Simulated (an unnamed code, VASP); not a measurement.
# Two plane-wave programs on Ta

The input INCAR:

```
PREC     = Accurate       # precision mode
ENCUT    = 520            # plane-wave cutoff, eV
EDIFF    = 1E-6           # SCF threshold, eV
ISMEAR   = -1             # smearing method
SIGMA    = 0.1            # smearing width, eV
LREAL    = False          # projectors in reciprocal space
LASPH    = True           # aspherical terms in the spheres
NELM     = 80             # most SCF steps
ALGO     = Normal         # electronic algorithm
ISIF     = 2              # what is computed and relaxed
LWAVE    = False          # write WAVECAR
LCHARG   = False          # write CHGCAR
LDIPOL   = True         
IDIPOL   = 3            
DIPOL    = 0.5 0.5 0.500
GGA      = PE             # functional
NBANDS   = 36             # bands
```

KPOINTS

```
Automatic mesh
0
Gamma
  13 13 1
```

File POSCAR:

```
Ta
1.0
    2.8752873616      0.0000000000      0.0000000000
   -0.9584291205      2.7108469216      0.0000000000
    0.0000000000      0.0000000000     25.3906000000
Ta
5
Direct
    0.0000000000      0.0000000000      0.3150762646
    0.5000000000      0.5000000000      0.4075381320
    0.0000000000      0.0000000000      0.5000000000
    0.5000000000      0.5000000000      0.5924618680
    0.0000000000      0.0000000000      0.6849237354
```

Input for the unnamed code:

```yaml
crystal:
  lattice:
    - [2.8752873616, 0.0, 0.0]
    - [-0.9584291205, 2.7108469216, 0.0]
    - [0.0, 0.0, 25.3906]
  atoms:
    - { symbol: Ta, position: [0.0, 0.0, 0.3150762646] }
    - { symbol: Ta, position: [0.5, 0.5, 0.407538132] }
    - { symbol: Ta, position: [0.0, 0.0, 0.5] }
    - { symbol: Ta, position: [0.5, 0.5, 0.592461868] }
    - { symbol: Ta, position: [0.0, 0.0, 0.6849237354] }
kpoints:
  mp_grid: { grid: [13, 13, 1] }
scf:
  occupations: { method: fermi_dirac, width: 0.1 }
hamiltonian:
  xc: pbe
  pseudopotentials: { kind: paw }
output:
  forces: true
  stress: true
  eigenvalues: true
  populations: true
efield:
  axis: 3
  amplitude: 0
  dipole_correction: true
```

Alike in both runs: task single point; functional PBE; k mesh 13 × 13 × 1; occupations fermi-dirac, width 0.1 eV; no spin polarisation.

|  | VASP | unnamed code |
| --- | --- | --- |
| version | VASP 6.6.1 | unnamed code |
| potentials or method | VASP PAW PBE potentials, release 64 (Ta_pv) | PAW with the unnamed code's default frozen-core files, scalar-relativistic |
| plane-wave cutoff (eV) | 520 | 420 |
| valence electrons in the cell | 55 | 65 |

VASP gave:

| Property | Result |
| --- | --- |
| rms of the force components (eV/Å) | 0.242 |

Question: Which values does the unnamed code return?

Answer: rms of the force components (eV/Å): 0.241.

Atom by atom the forces differ by 0.002 eV/Å (rms over components). VASP's potentials hold 55 valence electrons a cell and the unnamed code's 65, so a difference there can come from the potentials and not from the codes.

Neither program's run includes spin-orbit coupling.

Cost of the runs:

|  | unnamed code | VASP |
| --- | --- | --- |
| wall time | 14 s | not given |
| run on | 2 threads | 1 core |
| processor | Intel Xeon 6975P-C (Granite Rapids) | Intel Xeon Platinum 8488C (Sapphire Rapids) |
| launch command | `dft run input.yaml --threads 2 --pin off --max-ram 4096MiB --backend cpu --events-out ev --progress --plain --runs-dir out` | `mpirun -np 1 vasp_std > vasp.out` |

Each run was timed once on a shared host, so it is rough. A time includes anything else that the run computed. The unnamed code was a development build.
